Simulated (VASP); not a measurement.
Wanted: the native input for a VASP 6.6.1 run.

```
Task                   : single point
Functional             : PBE
Potentials or basis    : VASP PAW PBE potentials, release 64 (Sr_sv, V_sv, O)
Cutoff                 : 600 eV
k mesh                 : 10 × 10 × 10
Occupations            : gaussian, width 0.1 eV
Spin                   : no spin polarisation
Dipole correction      : no
Further INCAR settings : ALGO = Normal; EDIFF = 1e-06; NBANDS = 28
```

The structure of SrVO3 lies in POSCAR:

```
SrVO3
1.0
    3.8585533425      0.0000000000      0.0000000000
    0.0000000000      3.8585533425      0.0000000000
    0.0000000000      0.0000000000      3.8585533425
Sr V O
1 1 3
Direct
    0.0000000000      0.0000000000      0.0000000000
    0.5000000000      0.5000000000      0.5000000000
    0.5000000000      0.5000000000      0.0000000000
    0.0000000000      0.5000000000      0.5000000000
    0.5000000000      0.0000000000      0.5000000000
```

The input as run:

INCAR

```
PREC = Accurate
ENCUT = 600
EDIFF = 1E-6
ISMEAR = 0
SIGMA = 0.1
LREAL = False
LASPH = True
NELM = 120
ALGO = Normal
ISIF = 2
LWAVE = False
LCHARG = False
GGA = PE
NBANDS = 28
GGA_COMPAT = False
```

KPOINTS

```
regular mesh
0
Gamma
  10 10 10
```

Potentials or basis: VASP PAW PBE potentials, release 64 (Sr_sv, V_sv, O).

The run is started by

```bash
$ cat potpaw_PBE.64/Sr_sv/POTCAR potpaw_PBE.64/V_sv/POTCAR potpaw_PBE.64/O/POTCAR > POTCAR
$ mpirun -np 1 vasp_std > vasp.out
```

Results of the run:

* Pressure: 0.6 GPa
* Band gap on the k mesh: zero (an odd number of electrons rules out a gap without spin polarisation)

Caveat: an odd number of electrons without spin polarisation forces a metal; a magnetic or distorted state may lie lower; the run has no spin polarisation; semilocal functionals often make such compounds metallic where correlation or magnetic order opens a gap, which also shifts bond lengths.

Run time: 77 s on 1 thread of Intel Xeon 8481C, with other jobs on the host, peak memory 0.25 GiB.
